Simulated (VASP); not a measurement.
Here is a VASP 6.6.1 calculation.

File INCAR:

```
SYSTEM = Zr
PREC = Accurate ; ENCUT = 400
EDIFF = 1E-6 ; ISMEAR = 1
SIGMA = 0.1 ; LREAL = .FALSE.
LASPH = .TRUE. ; NELM = 120
ALGO = Normal ; ISIF = 2
LWAVE = .FALSE. ; LCHARG = .FALSE.
LDIPOL = .TRUE. ; IDIPOL = 3
DIPOL = 0.5 0.5 0.376 ; GGA = PS
IVDW = 12 ; NBANDS = 25
GGA_COMPAT = .FALSE. ; NELMDL = -8
```

The input KPOINTS:

```
Automatic mesh
0
G
  12 12 1
  0 0 0
```

File POSCAR:

```
Zr
1.0
    3.1756113697      0.0000000000      0.0000000000
   -1.5878056849      2.7501601187      0.0000000000
    0.0000000000      0.0000000000     25.1298154914
Zr
3
Direct
    0.3333333333      0.6666666667      0.2785535772
    0.6666666667      0.3333333333      0.3731747305
    0.3333333333      0.6666666667      0.4754286792
```

Potentials or basis: VASP PAW PBE potentials, release 64 (Zr_sv).

Command:

```bash
$ cat potpaw_PBE.64/Zr_sv/POTCAR > POTCAR
$ mpirun -np 1 vasp_std > vasp.out
```

Question: Predict the largest force.

Answer: 0.593 eV/Å.

Question: What does it give for the dispersion energy per atom?

Answer: -0.377 eV.

Question: Estimate the band gap on the k mesh.

Answer: Zero (bands 18 and 19 overlap by 1.16 eV).

Forces in eV/Å, atoms in the order of the input:
```
Zr   0.000  0.000 -0.238
Zr   0.000  0.000  0.593
Zr   0.000  0.000 -0.355
```

Caveat: the PAW data sets were made with another functional, which shifts forces and pressure a little.

Time and hardware: the PBEsol+D3(BJ) single point behind this (3 atoms in its input) needed 2.5 min of wall time on one MPI rank of Intel Xeon 8481C. The host was shared with other jobs, which can slow a run.
